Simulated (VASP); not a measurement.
# Al2Cu (I4/mcm) in VASP: notebook, part 2 of 2

VASP 6.6.1. Earlier steps stand in the parts before.

### Step 3. Single point, PBE

The input, INCAR:

```
SYSTEM = Al2Cu
  PREC = Accurate
  ENCUT = 520
  EDIFF = 1E-6
  ISMEAR = 0
  SIGMA = 0.15
  LREAL = .FALSE.
  LASPH = .TRUE.
  NELM = 100
  ALGO = Fast
  ISIF = 2
  LWAVE = .FALSE.
  LCHARG = .TRUE.
  GGA = PE
  LELF = .TRUE.
  LVHAR = .TRUE.
  NBANDS = 26
```

The input, KPOINTS:

```
Automatic mesh
0
G
  10 10 10
  0 0 0
```

The input, POSCAR:

```
Al2Cu
1.0
   -3.0261521191      3.0261521191      2.5633500000
    3.0261521191     -3.0261521191      2.5633500000
    3.0261521191      3.0261521191     -2.5633500000
Al Cu
4 2
Direct
    0.1587211657      0.6587211657      0.8174423314
    0.6587211657      0.8412788343      0.5000000000
    0.8412788343      0.3412788343      0.1825576686
    0.3412788343      0.1587211657      0.5000000000
    0.7500000000      0.7500000000      0.0000000000
    0.2500000000      0.2500000000      0.0000000000
```

Potentials or basis: VASP PAW PBE potentials, release 64 (Al, Cu).

Launch:

```sh
$ cat potpaw_PBE.64/Al/POTCAR potpaw_PBE.64/Cu/POTCAR > POTCAR
$ mpirun -np 1 vasp_std > vasp.out
```

OUTCAR:

```text
SYSTEM = Al2Cu
   PREC = Accurate
   ENCUT = 520
   EDIFF = 1E-6
   ISMEAR = 0
   LREAL = .FALSE.
   LASPH = .TRUE.
   NELM = 100
   ISIF = 2
   GGA = PE

 ion  position               nearest neighbor table
   1  0.159  0.659  0.817-   5 2.61   6 2.61   5 2.61   6 2.61   3 2.72   3 3.00   3 3.00   4 3.20
                             2 3.20   2 3.20   4 3.20   4 3.22   2 3.22   2 3.22   4 3.22
   2  0.659  0.841  0.500-   6 2.61   5 2.61   5 2.61   6 2.61   4 2.72   4 3.00   4 3.00   3 3.20
                             1 3.20   1 3.20   3 3.20   1 3.22   3 3.22   1 3.22   3 3.22
   3  0.841  0.341  0.183-   5 2.61   6 2.61   5 2.61   6 2.61   1 2.72   1 3.00   1 3.00   2 3.20
[... 915 lines left out ...]
  Total       -1.3996084     -1.3996084     -4.1885848      0.0000000      0.0000000      0.0000000
  in kB      -23.8818352    -23.8818352    -71.4707733      0.0000000      0.0000000      0.0000000
  external PRESSURE =     -39.7448146 kB  Pullay stress =       0.0000000 kB

 VOLUME and BASIS-vectors are now :
 -----------------------------------------------------------------------------
  energy-cutoff  :      520.00
  volume of cell :       93.90
      direct lattice vectors                 reciprocal lattice vectors
    -3.026152119  3.026152119  2.563350000     0.000000000  0.165226327  0.195057249
     3.026152119 -3.026152119  2.563350000     0.165226327  0.000000000  0.195057249
     3.026152119  3.026152119 -2.563350000     0.165226327  0.165226327  0.000000000

 POSITION                                       TOTAL-FORCE (eV/Angst)
 -----------------------------------------------------------------------------------
      3.98678      0.96063      0.00000         0.094067      0.094067     -0.000000
      2.06552      0.96063      2.56335        -0.094067      0.094067     -0.000000
     -0.96063      2.06552      2.56335        -0.094067     -0.094067      0.000000
      0.96063      2.06552      0.00000         0.094067     -0.094067     -0.000000
      0.00000      0.00000      3.84502        -0.000000     -0.000000      0.000000
      0.00000      0.00000      1.28167        -0.000000     -0.000000      0.000000
 -----------------------------------------------------------------------------------
    total drift:                               -0.000000     -0.000000      0.000000

  FREE ENERGIE OF THE ION-ELECTRON SYSTEM (eV)
  ---------------------------------------------------
  free  energy   TOTEN  =       -23.2916613493 eV

  energy  without entropy=      -23.2706543787  energy(sigma->0) =      -23.28115786
```

stdout:

```text
POSCAR found type information on POSCAR AlCu
 POSCAR found :  2 types and       6 ions
 scaLAPACK will be used
 LDA part: xc-table for (Slater+PW92), standard interpolation
 POSCAR, INCAR and KPOINTS ok, starting setup
 FFT: planning ... GRIDC
 FFT: planning ... GRID_SOFT
 FFT: planning ... GRID
 WAVECAR not read
 entering main loop
```

Wall time 8.5 min (1 thread of Intel Xeon 6975P-C (Granite Rapids), shared host); peak memory 0.37 GiB.

What came out:

```yaml
Free_energy: -23.2917 eV
Pressure: -4.0 GPa
Largest_force: 0.133 eV/Å
Band_gap_on_the_k_mesh: zero (bands 17 and 18 overlap by 3.74 eV)
```

Forces on the atoms (eV/Å):
```
Al   0.094  0.094  0.000
Al  -0.094  0.094  0.000
Al  -0.094 -0.094  0.000
Al   0.094 -0.094  0.000
Cu   0.000  0.000  0.000
Cu   0.000  0.000  0.000
```

Stress tensor (GPa, compression positive):
```
-2.39  0.00  0.00
 0.00 -2.39  0.00
 0.00  0.00 -7.15
```

Levels at points of the mesh, in eV from the Fermi level:
| k point | band 13 | band 14 | band 15 | band 16 | band 17 | band 18 | band 19 | band 20 | band 21 | band 22 |
| --- | --- | --- | --- | --- | --- | --- | --- | --- | --- | --- |
| (0.00, 0.00, 0.00) | -2.52 | -1.60 | -1.50 | -1.18 | -1.18 | -0.98 | -0.40 | 0.15 | 1.02 | 1.02 |
| (0.50, 0.00, 0.00) | -2.89 | -2.89 | -2.46 | -2.46 | 0.40 | 0.40 | 3.58 | 3.58 | 4.26 | 4.26 |
| (0.50, 0.50, 0.00) | -3.07 | -2.77 | -1.41 | -1.03 | -0.91 | -0.78 | 1.07 | 1.54 | 4.73 | 4.74 |
| (0.50, 0.50, 0.50) | -3.18 | -3.18 | -3.11 | -1.93 | 2.30 | 2.95 | 2.95 | 3.39 | 3.56 | 4.26 |

Caveat: the cell stands under tension.

### Step 4. Single point, PBE

This run uses another cell than the first one, of 15.77 Å³/atom.

The input, INCAR:

```
SYSTEM = Al2Cu
PREC = Accurate ; ENCUT = 520
EDIFF = 1E-7 ; ISMEAR = 0
SIGMA = 0.15 ; LREAL = .False.
LASPH = .True. ; NELM = 80
ALGO = Fast ; ISIF = 2
LWAVE = .False. ; LCHARG = .True.
GGA = PE ; LELF = .True.
LVHAR = .True. ; NBANDS = 26
```

The input, KPOINTS:

```
regular mesh
0
Gamma
  10 10 10
  0 0 0
```

Changes to POSCAR since step 3:

```diff
@@ -2,5 +2,5 @@
 1.0
-   -3.0261521191      3.0261521191      2.5633500000
-    3.0261521191     -3.0261521191      2.5633500000
-    3.0261521191      3.0261521191     -2.5633500000
+   -3.1774500000      3.1774500000      2.3436500000
+    3.1774500000     -3.1774500000      2.3436500000
+    3.1774500000      3.1774500000     -2.3436500000
 Al Cu
```

Potentials or basis: VASP PAW PBE potentials, release 64 (Al, Cu).

Launch:

```sh
$ cat potpaw_PBE.64/Al/POTCAR potpaw_PBE.64/Cu/POTCAR > POTCAR
$ mpirun -np 1 vasp_std > vasp.out
```

OUTCAR:

```text
SYSTEM = Al2Cu
   PREC = Accurate
   ENCUT = 520
   EDIFF = 1E-7
   ISMEAR = 0
   LREAL = .False.
   LASPH = .True.
   NELM = 80
   ISIF = 2
   GGA = PE

 ion  position               nearest neighbor table
   1  0.159  0.659  0.817-   5 2.66   6 2.66   5 2.66   6 2.66   3 2.85   3 2.86   3 2.86   4 3.09
                             2 3.09   2 3.09   4 3.09
   2  0.659  0.841  0.500-   6 2.66   5 2.66   5 2.66   6 2.66   4 2.85   4 2.86   4 2.86   3 3.09
                             1 3.09   1 3.09   3 3.09
   3  0.841  0.341  0.183-   5 2.66   6 2.66   5 2.66   6 2.66   1 2.85   1 2.86   1 2.86   2 3.09
[... 914 lines left out ...]
  -------------------------------------------------------------------------------------
  Total       -4.8047037     -4.8047037      2.1544632      0.0000000      0.0000000      0.0000000
  in kB      -81.3330386    -81.3330386     36.4703117      0.0000000      0.0000000      0.0000000
  external PRESSURE =     -42.0652552 kB  Pullay stress =       0.0000000 kB

 VOLUME and BASIS-vectors are now :
 -----------------------------------------------------------------------------
  energy-cutoff  :      520.00
  volume of cell :       94.65
      direct lattice vectors                 reciprocal lattice vectors
    -3.177450000  3.177450000  2.343650000     0.000000000  0.157358888  0.213342436
     3.177450000 -3.177450000  2.343650000     0.157358888  0.000000000  0.213342436
     3.177450000  3.177450000 -2.343650000     0.157358888  0.157358888  0.000000000

 POSITION                                       TOTAL-FORCE (eV/Angst)
 -----------------------------------------------------------------------------------
      4.18611      1.00866      0.00000        -0.106246     -0.106246      0.000000
      2.16879      1.00866      2.34365         0.106246     -0.106246     -0.000000
     -1.00866      2.16879      2.34365         0.106246      0.106246     -0.000000
      1.00866      2.16879      0.00000        -0.106246      0.106246     -0.000000
      0.00000      0.00000      3.51547        -0.000000      0.000000     -0.000000
      0.00000      0.00000      1.17182        -0.000000      0.000000     -0.000000
 -----------------------------------------------------------------------------------
    total drift:                               -0.000000     -0.000000      0.000000

  FREE ENERGIE OF THE ION-ELECTRON SYSTEM (eV)
  ---------------------------------------------------
  free  energy   TOTEN  =       -23.1191873035 eV

  energy  without entropy=      -23.0921799518  energy(sigma->0) =      -23.10568363
```

OSZICAR:

```text
N       E                     dE             d eps       ncg     rms          rms(c)
DAV:   1     0.182922417455E+03    0.18292E+03   -0.13535E+04  5304   0.143E+03
DAV:   2    -0.159299140141E+02   -0.19885E+03   -0.18654E+03  5328   0.282E+02
DAV:   3    -0.270361133577E+02   -0.11106E+02   -0.10444E+02  6880   0.876E+01
[... 11 lines left out ...]
RMM:  15    -0.231191887586E+02   -0.16508E-05   -0.10375E-04  8148   0.719E-02    0.150E-02
RMM:  16    -0.231191892947E+02   -0.53607E-06   -0.69522E-06  7183   0.164E-02    0.172E-02
RMM:  17    -0.231191873765E+02    0.19182E-05   -0.35602E-06  6446   0.240E-02    0.898E-03
RMM:  18    -0.231191873077E+02    0.68811E-07   -0.17013E-06  7029   0.767E-03    0.579E-03
RMM:  19    -0.231191873035E+02    0.41828E-08   -0.19357E-07  4353   0.408E-03
   1 F= -.23119187E+02 E0= -.23105684E+02  d E =-.270074E-01
```

stdout:

```text
POSCAR found type information on POSCAR AlCu
 POSCAR found :  2 types and       6 ions
 scaLAPACK will be used
 LDA part: xc-table for (Slater+PW92), standard interpolation
 POSCAR, INCAR and KPOINTS ok, starting setup
 FFT: planning ... GRIDC
 FFT: planning ... GRID_SOFT
 FFT: planning ... GRID
 WAVECAR not read
 entering main loop
```

Wall time 8.5 min (1 thread of Intel Xeon 6975P-C (Granite Rapids), shared host); peak memory 0.38 GiB.

Results:

| Item | Value |
| --- | --- |
| Free energy | -23.1192 eV |
| Pressure | -4.2 GPa |
| Largest force | 0.150 eV/Å |
| Band gap on the k mesh | zero (bands 17 and 18 overlap by 4.70 eV) |

Forces in eV/Å, atoms in the order of the input:
```
Al  -0.106 -0.106  0.000
Al   0.106 -0.106  0.000
Al   0.106  0.106  0.000
Al  -0.106  0.106  0.000
Cu   0.000  0.000  0.000
Cu   0.000  0.000  0.000
```

Stress tensor (GPa, compression positive):
```
-8.13  0.00  0.00
 0.00 -8.13  0.00
 0.00  0.00  3.65
```

Levels at points of the mesh, in eV from the Fermi level:
| k point | band 15 | band 16 | band 17 | band 18 | band 19 | band 20 |
| --- | --- | --- | --- | --- | --- | --- |
| (0.00, 0.00, 0.00) | -1.26 | -0.90 | -0.90 | -0.75 | 0.03 | 0.14 |
| (0.50, 0.00, 0.00) | -2.62 | -2.62 | -0.13 | -0.13 | 3.22 | 3.22 |
| (0.50, 0.50, 0.00) | -1.85 | -1.78 | -0.64 | -0.30 | 0.06 | 0.43 |
| (0.50, 0.50, 0.50) | -2.92 | -1.52 | 2.82 | 2.93 | 3.00 | 3.00 |

Caveat: the stress differs along the axes, from -8 to 4 GPa.

### Step 5. Overview

```csv
cell,further INCAR settings,gap on the mesh (eV),pressure (GPa),largest force (eV/Å)
"a = 5.042 Å, angles 102.7, 102.7, 124.0°, 6 atoms",ALGO = Fast; EDIFF = 1e-07; NBANDS = 26,none,-3.8,0.13
"a = 4.989 Å, angles 105.3, 105.3, 118.2°, 6 atoms",ALGO = Fast; EDIFF = 1e-06; NBANDS = 26,none,-4.0,0.13
"a = 5.068 Å, angles 102.3, 102.3, 124.9°, 6 atoms",ALGO = Fast; EDIFF = 1e-07; NBANDS = 26,none,-4.2,0.15
```

Alike in all rows: task single point; level PBE; potentials or basis VASP PAW PBE potentials, release 64 (Al, Cu); no spin polarisation; k mesh 10 × 10 × 10; cutoff (eV) 520; smearing gaussian 0.15 eV.

Caveats: the stress differs along the axes, from -7 to 2 GPa (at least some runs); the cell stands under tension (at least some runs); the stress differs along the axes, from -8 to 4 GPa (at least some runs).

Total energies depend on the potentials used, so only differences within one code and one set of settings carry meaning.
